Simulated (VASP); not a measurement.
The system is Mo3W.

```
Mo W
1.0
     2.60685    0.00000    0.00000
     0.00000    2.60685    0.00000
     0.00000    0.00000   10.54262
Mo W
3 1
Direct
  0.00000 0.00000 0.21363
  0.00000 0.00000 0.50000
  0.00000 0.00000 0.78637
  0.00000 0.00000 0.00000
```

The cell was built from a structure type or drawn by symmetry, and may not be a known phase.

* Program: VASP 6.6.1
* Task: relaxation of cell and atoms
* Functional: PBE
* Potentials or basis: VASP PAW PBE potentials, release 64 (Mo_sv, W_sv)
* Cutoff: 500 eV
* k mesh: 7 × 7 × 2
* Occupations: gaussian, width 0.2 eV
* Spin: no spin polarisation

At the start: pressure 14.3 GPa; volume 17.91 Å³/atom.

Where does the relaxation end?

Over 12 steps the energy falls by 406.3 meV/atom and the volume is 17.78 Å³/atom (-0.7 %); space group P4/mmm (No. 123, to 0.1 Å) before and after.

Step by step:
| step | energy change (eV) | largest force (eV/Å) | pressure (GPa) | volume (Å³) |
| --- | --- | --- | --- | --- |
| 1 | 0.0000 | 5.0912 | 14.25 | 71.64 |
| 2 | 0.2613 | 0.0407 | -24.01 | 89.05 |
| 3 | -0.9045 | 1.1661 | -9.77 | 78.54 |
| 4 | -0.9302 | 1.4576 | -7.67 | 77.60 |
| 5 | -0.9331 | 1.6587 | -6.35 | 77.07 |
| 6 | -1.2767 | 1.3997 | 3.12 | 71.66 |
| 7 | -1.3042 | 1.3772 | 8.28 | 69.52 |
| 8 | -1.4765 | 0.9182 | 6.59 | 69.46 |
| 9 | -1.5965 | 0.0430 | 5.27 | 69.34 |
| 10 | -1.6241 | 0.0920 | -0.30 | 71.30 |
| 11 | -1.6244 | 0.0884 | 0.19 | 71.11 |
| 12 | -1.6253 | 0.0796 | 0.16 | 71.12 |

Final structure:
```
CELL_PARAMETERS angstrom
2.59385 0.00000 0.00000
0.00000 2.59385 0.00000
0.00000 0.00000 10.56997
ATOMIC_POSITIONS crystal
Mo 0.00000 0.00000 0.24992
Mo 0.00000 0.00000 0.50000
Mo 0.00000 0.00000 0.75008
W 0.00000 0.00000 0.00000
```

Caveat: the relaxation stopped at a loose force limit of 0.08 eV/Å, so its end isn't a converged minimum.

Timing: the PBE cell relaxation behind this (4 atoms in its input) took 4.1 min (wall time) on one MPI rank of AMD EPYC 9R45 (Zen 5). Launch command: `mpirun -np 1 vasp_std > vasp.out`. The host was shared with other jobs.
